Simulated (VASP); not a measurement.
A run of VASP 6.6.1:

Contents of INCAR:

```
SYSTEM = MgO
  ALGO = Normal
  DIPOL = 0.5 0.5 0.500
  EDIFF = 1E-6
  ENCUT = 520
  GGA = CA
  GGA_COMPAT = .False.
  IDIPOL = 3
  ISIF = 2
  ISMEAR = 0
  LASPH = .True.
  LCHARG = .False.
  LDIPOL = .True.
  LREAL = .False.
  LWAVE = .False.
  NBANDS = 11
  NELM = 120
  NELMDL = -8
  PREC = Accurate
  SIGMA = 0.02
```

Contents of KPOINTS:

```
k-points
0
Gamma
  9 9 1
  0 0 0
```

File POSCAR:

```
MgO
1.0
    3.1240000000      0.0000000000      0.0000000000
   -1.5620000000      2.7054633614      0.0000000000
    0.0000000000      0.0000000000     28.0000000000
Mg O
1 1
Direct
    0.3333333333      0.6666666667      0.5076607143
    0.6666666667      0.3333333333      0.4923392857
```

Potentials or basis: VASP PAW LDA potentials, release 64 (Mg, O).

The run is started by

```bash
$ cat potpaw_LDA.64/Mg/POTCAR potpaw_LDA.64/O/POTCAR > POTCAR
$ mpirun -np 1 vasp_std > vasp.out
```

Hardware: 1 thread of Intel Xeon 8481C, on a shared host.

How long does it take, and how much memory?

It took 40 s on 1 thread of Intel Xeon 8481C (shared host), peak memory 0.27 GiB. Counts: scf iterations 26, k points 12.
